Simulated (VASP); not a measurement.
## Si2W: single point with PBE

Crystal: Si2W.

```
Si W
1.0
    -1.60690    1.60690    3.91495
     1.60690   -1.60690    3.91495
     1.60690    1.60690   -3.91495
Si W
2 1
Direct
  0.33470 0.33470 0.00000
  0.66530 0.66530 0.00000
  0.00000 0.00000 0.00000
```

```json
{"Program": "VASP 6.6.1", "Task": "single point", "Functional": "PBE", "Potentials or basis": "VASP PAW PBE potentials, release 64 (Si, W_sv)", "Cutoff": "500 eV", "k mesh": "8 × 8 × 8", "Occupations": "gaussian, width 0.1 eV", "Spin": "collinear spin", "Starting moments": "[0.0, 0.0, 1.0] μB"}
```

```json
{
 "Pressure": "3.4 GPa",
 "Largest force": "0.025 eV/Å",
 "Band gap on the k mesh": "zero (filled and empty bands overlap)",
 "Net moment": "0.00 μB per cell",
 "Valence electrons inside the program's atomic spheres": "Si 1.63; W 12.22"
}
```

Forces on the atoms (eV/Å):
```
Si   0.000  0.000 -0.025
Si   0.000  0.000  0.025
W    0.000  0.000  0.000
```

Levels at points of the mesh, in eV from the Fermi level:
Spin up:
```
           k point  band 7  band 8  band 9  band 10  band 11  band 12  band 13  band 14  band 15  band 16
(0.00, 0.00, 0.00)   -3.63   -3.20   -2.73    -2.73     0.73     2.85     3.04     3.18     3.18     4.74
(0.50, 0.00, 0.00)   -5.63   -4.75   -2.68    -2.65    -0.32     2.83     2.89     4.05     4.54     5.21
(0.50, 0.50, 0.00)   -5.90   -5.39   -4.91    -3.14    -1.65     2.91     3.10     3.25     4.02     4.43
(0.50, 0.50, 0.50)   -3.73   -2.47   -0.74    -0.74    -0.38    -0.38     0.91     4.62     5.00     6.27
```
Spin down:
```
           k point  band 8  band 9  band 10  band 11  band 12  band 13  band 14  band 15
(0.00, 0.00, 0.00)   -3.20   -2.73    -2.73     0.73     2.85     3.04     3.18     3.18
(0.50, 0.00, 0.00)   -4.75   -2.68    -2.65    -0.32     2.83     2.89     4.05     4.54
(0.50, 0.50, 0.00)   -5.39   -4.91    -3.14    -1.65     2.91     3.10     3.25     4.02
(0.50, 0.50, 0.50)   -2.47   -0.74    -0.74    -0.38    -0.38     0.91     4.62     5.00
```

Wall time 2.6 min on 1 thread of Intel(R) Xeon(R) Processor (Emerald Rapids), on a shared host, peak memory 0.28 GiB.

Caveat: the cell stands under pressure; spin-orbit coupling is left out, which moves the levels of the heavy elements.
